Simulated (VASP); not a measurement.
Crystal: AgI.

```
CELL_PARAMETERS angstrom
-2.34244 2.34244 3.31693
2.34244 -2.34244 3.31693
2.34244 2.34244 -3.31693
ATOMIC_POSITIONS crystal
Ag 0.25000 0.75000 0.50000
I 0.00000 0.00000 0.00000
```

* Program: VASP 6.6.1
* Task: relaxation of cell and atoms
* Functional: PBEsol
* Potentials or basis: VASP PAW PBE potentials, release 64 (Ag, I)
* Cutoff: 500 eV
* k mesh: 8 × 8 × 8
* Occupations: fermi-dirac, width 0.02 eV
* Spin: no spin polarisation

At the start: pressure -2.3 GPa; volume 36.40 Å³/atom.

Problem. Where does the relaxation end?

Solution. Over 3 steps the energy falls by 22.6 meV/atom and the volume is 33.50 Å³/atom (-8.0 %); space group F-43m (No. 216, to 0.1 Å) before and after.

The path:
| step | energy change (eV) | largest force (eV/Å) | pressure (GPa) | volume (Å³) |
| --- | --- | --- | --- | --- |
| 1 | 0.0000 | 0.0000 | -2.27 | 72.80 |
| 2 | -0.0447 | 0.0000 | -0.26 | 67.50 |
| 3 | -0.0451 | 0.0000 | 0.00 | 66.99 |

Final structure:
```
Ag I
1.0
    -2.27854    2.27854    3.22595
     2.27854   -2.27854    3.22595
     2.27854    2.27854   -3.22595
Ag I
1 1
Cartesian
  2.2785 0.0000 1.6130
  0.0000 0.0000 0.0000
```

Caveat: the PAW data sets were made with another functional, which shifts forces and pressure a little.

A run of the PBEsol cell relaxation behind this (2 atoms in its input) took 80 s (wall time) on one MPI rank of AMD EPYC 9R45 (Zen 5). Command: `mpirun -np 1 vasp_std > vasp.out`. The host was shared with other jobs.
